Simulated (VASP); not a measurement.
Input of a VASP 6.6.1 run:

File INCAR:

```
  PREC = Accurate
  ENCUT = 520
  EDIFF = 1E-7
  ISMEAR = 0
  SIGMA = 0.1
  LREAL = False
  LASPH = True
  NELM = 60
  ALGO = Fast
  ISIF = 2
  LWAVE = False
  LCHARG = False
  GGA = PS
  ISYM = 0
  NBANDS = 12
```

The input KPOINTS:

```
Automatic mesh
0
Gamma
  15 15 17
```

File POSCAR:

```
Cr
1.0
    2.4371427746      0.0000000000      0.0000000000
   -0.8123809249      2.2977602435      0.0000000000
    0.8123809249      1.1488801218      1.9899187427
Cr
1
Direct
    0.0000000000      0.0000000000      0.0000000000
```

Potentials or basis: VASP PAW PBE potentials, release 64 (Cr_pv).

Command:

```console
$ cat potpaw_PBE.64/Cr_pv/POTCAR > POTCAR
$ mpirun -np 1 vasp_std > vasp.out
```

**Question.** Predict the pressure.

**Answer.** -0.7 GPa.

**Question.** What does it give for the band gap on the k mesh?

**Answer.** Zero (bands 6 and 7 overlap by 3.43 eV).

Caveat: the PAW data sets were made with another functional, which shifts forces and pressure a little; the run has no spin polarisation. Spin polarisation is off, so any magnetic state and its effect on volume and gap are missing.

Cost: the PBEsol single point behind this took 97 s on one MPI rank of Intel Xeon 6975P-C (Granite Rapids). The host was shared with other jobs, which can slow a run.
